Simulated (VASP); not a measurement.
The system is GeBP2.

```
Ge B P
1.0
     3.05060    0.00000    0.00000
    -1.52530    2.64189    0.00000
     0.00000    0.00000   13.65302
Ge B P
2 2 4
Direct
  0.33333 0.66667 0.75000
  0.66667 0.33333 0.25000
  0.00000 0.00000 0.50000
  0.00000 0.00000 0.00000
  0.33333 0.66667 0.41400
  0.66667 0.33333 0.91400
  0.66667 0.33333 0.58600
  0.33333 0.66667 0.08600
```

```yaml
Program: VASP 6.6.1
Task: relaxation of cell and atoms
Functional: PBE
Potentials_or_basis: VASP PAW PBE potentials, release 64 (Ge_d, B, P)
Cutoff: 600 eV
k_mesh: 12 × 12 × 4
Occupations: gaussian, width 0.1 eV
Spin: no spin polarisation
```

At the start: pressure 1.4 GPa; volume 13.75 Å³/atom.

Task: Where does the relaxation end?

Result: Over 29 steps the energy falls by 19.6 meV/atom and the volume is 13.50 Å³/atom (-1.8 %); space group P6_3/mmc (No. 194, to 0.1 Å) before and after.

Step by step:
| step | energy change (eV) | largest force (eV/Å) | pressure (GPa) | volume (Å³) |
| --- | --- | --- | --- | --- |
| 1 | 0.0000 | 0.1276 | 1.44 | 110.03 |
| 2 | -0.0363 | 0.0772 | -0.21 | 112.00 |
| 3 | -0.0379 | 0.1318 | -0.67 | 112.53 |
| 4 | -0.0482 | 0.1848 | -0.33 | 111.90 |
| 5 | -0.0725 | 0.3288 | 0.87 | 110.01 |
| 6 | -0.0729 | 0.6240 | 3.95 | 106.09 |
| 7 | -0.0828 | 0.5069 | 2.60 | 107.76 |
| 8 | -0.0851 | 0.5018 | 2.63 | 107.71 |
| 9 | -0.0919 | 0.4887 | 2.54 | 107.56 |
| 10 | -0.1047 | 0.4604 | 2.49 | 107.24 |
| 11 | -0.1215 | 0.4089 | 2.52 | 106.59 |
| 12 | -0.0901 | 0.2068 | 3.22 | 105.16 |
| 13 | -0.1248 | 0.4030 | 2.57 | 106.26 |
| 14 | -0.1224 | 0.3444 | 2.71 | 105.81 |
| 15 | -0.1255 | 0.3848 | 2.62 | 106.08 |
| 16 | -0.1377 | 0.3139 | 1.92 | 106.62 |
| 17 | -0.1551 | 0.1039 | -0.04 | 108.22 |
| 18 | -0.1553 | 0.0814 | -0.21 | 108.40 |
| 19 | -0.1553 | 0.0755 | -0.30 | 108.45 |
| 20 | -0.1557 | 0.0628 | -0.17 | 108.37 |
| 21 | -0.1561 | 0.0483 | -0.10 | 108.28 |
| 22 | -0.1565 | 0.0192 | 0.00 | 108.09 |
| 23 | -0.1565 | 0.0118 | 0.08 | 108.05 |
| 24 | -0.1565 | 0.0142 | -0.03 | 108.06 |
| 25 | -0.1566 | 0.0155 | 0.03 | 108.03 |
| 26 | -0.1569 | 0.0179 | 0.14 | 107.94 |
| 27 | -0.1568 | 0.0204 | 0.13 | 107.76 |
| 28 | -0.1570 | 0.0194 | 0.14 | 107.89 |
| 29 | -0.1571 | 0.0026 | -0.05 | 108.01 |

Final structure:
```yaml
crystal:
  lattice:
    - [3.19241, 0.00000, 0.00000]
    - [-1.59621, 2.76471, 0.00000]
    - [0.00000, 0.00000, 12.23781]
  atoms:
    - { symbol: Ge, position: [0.33333, 0.66667, 0.75000] }
    - { symbol: Ge, position: [0.66667, 0.33333, 0.25000] }
    - { symbol: B, position: [0.00000, 0.00000, 0.50000] }
    - { symbol: B, position: [0.00000, 0.00000, 0.00000] }
    - { symbol: P, position: [0.33333, 0.66667, 0.40582] }
    - { symbol: P, position: [0.66667, 0.33333, 0.90582] }
    - { symbol: P, position: [0.66667, 0.33333, 0.59418] }
    - { symbol: P, position: [0.33333, 0.66667, 0.09418] }
```

Timing: the PBE cell relaxation behind this (8 atoms in its input) took 45 min (wall time) on one MPI rank of Intel Xeon Platinum 8375C (Ice Lake). The command was `mpirun -np 1 vasp_std > vasp.out`. The host was shared with other jobs, which can slow a run.
